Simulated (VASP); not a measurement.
# Mo4Rh3 (Pm-3m) in VASP: single point with PBE

Aim: the single point of Mo4Rh3 with PBE.

Program: VASP 6.6.1. These are calculated values, not measurements. Logs are shortened: lines on timing, memory, paths and dates and some standing lists are left out, and cuts for length are marked.

**1. The cell of the first run**

The structure is cubic, space group Pm-3m (No. 221). Conventional cell: a = 5.032 Å, b = 5.032 Å, c = 5.032 Å, α = 90.00°, β = 90.00°, γ = 90.00°. Mo (site symmetry 4/mmm) has 4 Rh at 2.52 Å within 3.3 Å. Mo (site symmetry m-3m) has 6 Rh at 2.52 Å within 3.3 Å. Within 3.3 Å of Rh (site symmetry 4/mmm) lie 6 Mo at 2.52 Å.

The cell was generated, and may not be a known phase.

**2. Single point, PBE**

INCAR reads:

```
ALGO     = Fast           # electronic algorithm
EDIFF    = 1E-7           # SCF threshold, eV
ENCUT    = 520            # plane-wave cutoff, eV
GGA      = PE             # functional
ISIF     = 2              # what is computed and relaxed
ISMEAR   = 0              # smearing method
LASPH    = T              # aspherical terms in the spheres
LCHARG   = F              # write CHGCAR
LREAL    = F              # projectors in reciprocal space
LWAVE    = F              # write WAVECAR
NBANDS   = 60             # bands
NELM     = 80             # most SCF steps
PREC     = Accurate       # precision mode
SIGMA    = 0.1            # smearing width, eV
```

KPOINTS reads:

```
k-points
0
Gamma
  8 8 8
```

POSCAR reads:

```
Mo4Rh3
1.0
    5.0320962573      0.0000000000      0.0000000000
    0.0000000000      5.0320962573      0.0000000000
    0.0000000000      0.0000000000      5.0320962573
Mo Rh
4 3
Direct
    0.5000000000      0.0000000000      0.0000000000
    0.0000000000      0.5000000000      0.0000000000
    0.0000000000      0.0000000000      0.5000000000
    0.5000000000      0.5000000000      0.5000000000
    0.0000000000      0.5000000000      0.5000000000
    0.5000000000      0.0000000000      0.5000000000
    0.5000000000      0.5000000000      0.0000000000
```

Potentials or basis: VASP PAW PBE potentials, release 64 (Mo_sv, Rh_pv).

Command:

```sh
cat potpaw_PBE.64/Mo_sv/POTCAR potpaw_PBE.64/Rh_pv/POTCAR > POTCAR
mpirun -np 1 vasp_std > vasp.out
```

OUTCAR:

```text
EDIFF = 1E-7
   ENCUT = 520
   GGA = PE
   ISIF = 2
   ISMEAR = 0
   LASPH = T
   LREAL = F
   NELM = 80
   PREC = Accurate

 ion  position               nearest neighbor table
   1  0.500  0.000  0.000-   6 2.52   7 2.52   6 2.52   7 2.52
   2  0.000  0.500  0.000-   5 2.52   7 2.52   5 2.52   7 2.52
   3  0.000  0.000  0.500-   5 2.52   6 2.52   5 2.52   6 2.52
   4  0.500  0.500  0.500-   5 2.52   6 2.52   7 2.52   7 2.52   6 2.52   5 2.52
   5  0.000  0.500  0.500-   2 2.52   3 2.52   4 2.52   2 2.52   3 2.52   4 2.52
   6  0.500  0.000  0.500-   1 2.52   3 2.52   4 2.52   1 2.52   4 2.52   3 2.52
   7  0.500  0.500  0.000-   1 2.52   2 2.52   4 2.52   4 2.52   1 2.52   2 2.52

  LATTYP: Found a simple cubic cell.
 ALAT       =     5.0320962573

  Lattice vectors:

 A1 = (   5.0320962573,   0.0000000000,   0.0000000000)
 A2 = (   0.0000000000,   5.0320962573,   0.0000000000)
 A3 = (   0.0000000000,   0.0000000000,   5.0320962573)

Analysis of symmetry for initial positions (statically):
=====================================================================
 Subroutine PRICEL returns:
 Original cell was already a primitive cell.

 Routine SETGRP: Setting up the symmetry group for a
 simple cubic supercell.

 Subroutine GETGRP returns: Found 48 space group operations
 (whereof 48 operations were pure point group operations)
 out of a pool of 48 trial point group operations.

The static configuration has the point symmetry O_h .

Analysis of symmetry for dynamics (positions and initial velocities):
=====================================================================
 Subroutine PRICEL returns:
 Original cell was already a primitive cell.

 Routine SETGRP: Setting up the symmetry group for a
 simple cubic supercell.

 Subroutine GETGRP returns: Found 48 space group operations
 (whereof 48 operations were pure point group operations)
 out of a pool of 48 trial point group operations.

The dynamic configuration has the point symmetry O_h .

 Subroutine INISYM returns: Found 48 space group operations
 (whereof 48 operations are pure point group operations),
 and found     1 'primitive' translations

----------------------------------------------------------------------------------------

                                     Primitive cell

  volume of cell :     127.4227

  direct lattice vectors                    reciprocal lattice vectors
     5.032096257  0.000000000  0.000000000     0.198724338  0.000000000  0.000000000
     0.000000000  5.032096257  0.000000000     0.000000000  0.198724338  0.000000000
     0.000000000  0.000000000  5.032096257     0.000000000  0.000000000  0.198724338

  length of vectors
     5.032096257  5.032096257  5.032096257     0.198724338  0.198724338  0.198724338

  position of ions in fractional coordinates (direct lattice)
     0.500000000  0.000000000  0.000000000
     0.000000000  0.500000000  0.000000000
     0.000000000  0.000000000  0.500000000
     0.500000000  0.500000000  0.500000000
     0.000000000  0.500000000  0.500000000
     0.500000000  0.000000000  0.500000000
     0.500000000  0.500000000  0.000000000

  ion indices of the primitive-cell ions
   primitive index   ion index
                 1           1
                 2           2
                 3           3
                 4           4
                 5           5
                 6           6
                 7           7

----------------------------------------------------------------------------------------

 KPOINTS: k-points

Automatic generation of k-mesh.
 Grid dimensions read from file:
 generate k-points for:    8    8    8

 Generating k-lattice:

  Cartesian coordinates                     Fractional coordinates (reciprocal lattice)
     0.024840542  0.000000000  0.000000000     0.125000000  0.000000000  0.000000000
     0.000000000  0.024840542  0.000000000     0.000000000  0.125000000  0.000000000
     0.000000000  0.000000000  0.024840542     0.000000000  0.000000000  0.125000000

  Length of vectors
     0.024840542  0.024840542  0.024840542

  Shift w.r.t. Gamma in fractional coordinates (k-lattice)
     0.000000000  0.000000000  0.000000000

 Subroutine IBZKPT returns following result:
 ===========================================

 Found     35 irreducible k-points:

 Following reciprocal coordinates:
            Coordinates               Weight
  0.000000  0.000000  0.000000      1.000000
  0.125000  0.000000  0.000000      6.000000
  0.250000  0.000000  0.000000      6.000000
  0.375000  0.000000  0.000000      6.000000
  0.500000  0.000000  0.000000      3.000000
  0.125000  0.125000  0.000000     12.000000
[... 16 lines left out ...]
  0.375000  0.375000  0.125000     24.000000
  0.500000  0.375000  0.125000     24.000000
 [... further k-points ...]
   k-points           NKPTS =     35   k-points in BZ     NKDIM =     35   number of bands    NBANDS=     60
   number of dos      NEDOS =    301   number of ions     NIONS =      7
   total plane-waves  NPLWV =  64000
   dimension x,y,z NGX =    40 NGY =   40 NGZ =   40
   dimension x,y,z NGXF=    80 NGYF=   80 NGZF=   80
   ions per type =               4   3
   NGX,Y,Z   is equivalent  to a cutoff of  13.21, 13.21, 13.21 a.u.
   NGXF,Y,Z  is equivalent  to a cutoff of  26.43, 26.43, 26.43 a.u.
 SYSTEM =  unknown system
   PREC   = accura    normal or accurate (medium, high low for compatibility)
   ISTART =      0    job   : 0-new  1-cont  2-samecut
   ICHARG =      2    charge: 1-file 2-atom 10-const
   ISPIN  =      1    spin polarized calculation?
   LNONCOLLINEAR =      F non collinear calculations
   LSORBIT =      F    spin-orbit coupling
   LASPH  =      T    aspherical Exc in radial PAW
   ENCUT  =  520.0 eV  38.22 Ry    6.18 a.u.   9.36  9.36  9.36*2*pi/ulx,y,z
   NELM   =     80;   NELMIN=  2; NELMDL= -5     # of ELM steps
   EDIFF  = 0.1E-06   stopping-criterion for ELM
   LREAL  =      F    real-space projection
   EDIFFG = 0.1E-05   stopping-criterion for IOM
   NSW    =      0    number of steps for IOM
   IBRION =     -1    ionic relax: 0-MD 1-quasi-New 2-CG
   NFREE  =      0    steps in history (QN), initial steepest desc. (CG)
   ISIF   =      2    stress and relaxation
   ISYM   =      2    0-nonsym 1-usesym 2-fastsym
   POTIM  = 0.5000    time-step for ionic-motion
   TEBEG  =    0.0;   TEEND  =   0.0 temperature during run
   PSTRESS=    0.0 pullay stress
   NELECT =     101.0000    total number of electrons
   NUPDOWN=      -1.0000    fix difference up-down
   EMIN   =  10.00;   EMAX   =-10.00  energy-range for DOS
   EFERMI =   0.00;   METHOD = LEGACY
   ISMEAR =     0;   SIGMA  =   0.10  broadening in eV -4-tet -1-fermi 0-gaus
   EFERMI_NEDOS =   21; number of points for ismear=-14 and -15
   IALGO  =     68    algorithm
   IMIX   =      4    mixing-type and parameters
     AMIX     =   0.40;   BMIX     =  1.00
     AMIX_MAG =   1.60;   BMIX_MAG =  1.00
  volume/ion in A,a.u.               =      18.20       122.84
  Fermi-wavevector in a.u.,A,eV,Ry     =   1.515071  2.863069 31.231363  2.295440
  Thomas-Fermi vector in A             =   2.624644
   LORBIT       =      0    0 simple, 1 ext, 2 COOP (PROOUT), +10 PAW based schemes
   GGA     = PE    functional components
   LHFCALC =     F    Hartree Fock is set to
   AEXX    =    0.0000 exact exchange contribution
   IVDW    =     0    specifies the selected vdW correction
   LEPSILON=     F    determine dielectric tensor
   LRPA    =     F    only Hartree local field effects (RPA)
 non-spin polarized calculation
 RMM-DIIS sequential band-by-band and
 Gauss-broadening in eV      SIGMA  =   0.10
  energy-cutoff  :      520.00
  volume of cell :      127.42
 maximum number of plane-waves:      3468
 NGX is ok and might be reduce to    40

 number of electron     101.0000004 magnetization

 Free energy of the ion-electron system (eV)
  ---------------------------------------------------
  ext. energy  EPLUGINS =         0.00000000
  ---------------------------------------------------
  free energy    TOTEN  =       -57.56872585 eV

  energy without entropy =      -57.52526156  energy(sigma->0) =      -57.54699371

 E-fermi :   9.6619     XC(G=0): -12.2570

 val. band max:        9.6487570351   @ k =   0.5000   0.2500   0.0000
 cond. band min:       9.6741932300   @ k =   0.2500   0.2500   0.1250
 fundamental gap:      0.0254361949
 Fermi energy:         9.6619151882

 k-point     1 :       0.0000    0.0000    0.0000
  band No.  band energies     occupation
      1     -52.0224      2.00000
      2     -51.8267      2.00000
      3     -51.8172      2.00000
      4     -51.8172      2.00000
      5     -37.5570      2.00000
      6     -37.5570      2.00000
[... 52 lines left out ...]
     59      11.5830      0.00000
     60      11.5830      0.00000

 k-point     2 :       0.1250    0.0000    0.0000
  band No.  band energies     occupation
      1     -52.0227      2.00000
      2     -51.8266      2.00000
      3     -51.8176      2.00000
      4     -51.8175      2.00000
      5     -37.5567      2.00000
      6     -37.5567      2.00000
[... 52 lines left out ...]
     59      11.4567      0.00000
     60      11.4790      0.00000

 k-point     3 :       0.2500    0.0000    0.0000
  band No.  band energies     occupation
      1     -52.0233      2.00000
      2     -51.8262      2.00000
      3     -51.8187      2.00000
      4     -51.8182      2.00000
      5     -37.5557      2.00000
      6     -37.5557      2.00000
[... 1312 lines left out ...]
     59      10.7525      0.00000
     60      10.8319      0.00000

 k-point    24 :       0.5000    0.3750    0.1250
  band No.  band energies     occupation
      1     -52.0260      2.00000
      2     -51.8246      2.00000
      3     -51.8223      2.00000
      4     -51.8220      2.00000
      5     -37.5492      2.00000
      6     -37.5490      2.00000
[... 52 lines left out ...]
     59      10.6791      0.00000
     60      11.0013      0.00000

 [... further k-points ...]

------------------------ aborting loop because EDIFF is reached ----------------------------------------

  FORCE on cell =-STRESS in cart. coord.  units (eV):
  Direction    XX          YY          ZZ          XY          YZ          ZX
  --------------------------------------------------------------------------------------
  -------------------------------------------------------------------------------------
  Total        0.2013667      0.2013667      0.2013667      0.0000000      0.0000000     -0.0000000
  in kB        2.5319285      2.5319285      2.5319285      0.0000000      0.0000000     -0.0000000
  external PRESSURE =       2.5319285 kB  Pullay stress =       0.0000000 kB

 VOLUME and BASIS-vectors are now :
 -----------------------------------------------------------------------------
  energy-cutoff  :      520.00
  volume of cell :      127.42
      direct lattice vectors                 reciprocal lattice vectors
     5.032096257  0.000000000  0.000000000     0.198724338  0.000000000  0.000000000
     0.000000000  5.032096257  0.000000000     0.000000000  0.198724338  0.000000000
     0.000000000  0.000000000  5.032096257     0.000000000  0.000000000  0.198724338

 POSITION                                       TOTAL-FORCE (eV/Angst)
 -----------------------------------------------------------------------------------
      2.51605      0.00000      0.00000         0.000000      0.000000      0.000000
      0.00000      2.51605      0.00000         0.000000      0.000000      0.000000
      0.00000      0.00000      2.51605         0.000000      0.000000      0.000000
      2.51605      2.51605      2.51605         0.000000      0.000000      0.000000
      0.00000      2.51605      2.51605         0.000000      0.000000      0.000000
      2.51605      0.00000      2.51605         0.000000      0.000000      0.000000
      2.51605      2.51605      0.00000         0.000000      0.000000      0.000000
 -----------------------------------------------------------------------------------
    total drift:                               -0.000000      0.000000     -0.000000

  FREE ENERGIE OF THE ION-ELECTRON SYSTEM (eV)
  ---------------------------------------------------
  free  energy   TOTEN  =       -57.5687258503 eV

  energy  without entropy=      -57.5252615600  energy(sigma->0) =      -57.54699371
```

Run time: 4.4 min. Hardware: 1 thread of AMD EPYC 9R45 (Zen 5), shared host; peak memory 0.34 GiB.

What came out:

```
Free energy            : -57.5687 eV
Pressure               : 0.3 GPa
Band gap on the k mesh : zero (an odd number of electrons rules out a gap without spin polarisation)
```

The gap in the log of VASP goes by the Fermi energy; the results here count the filled bands.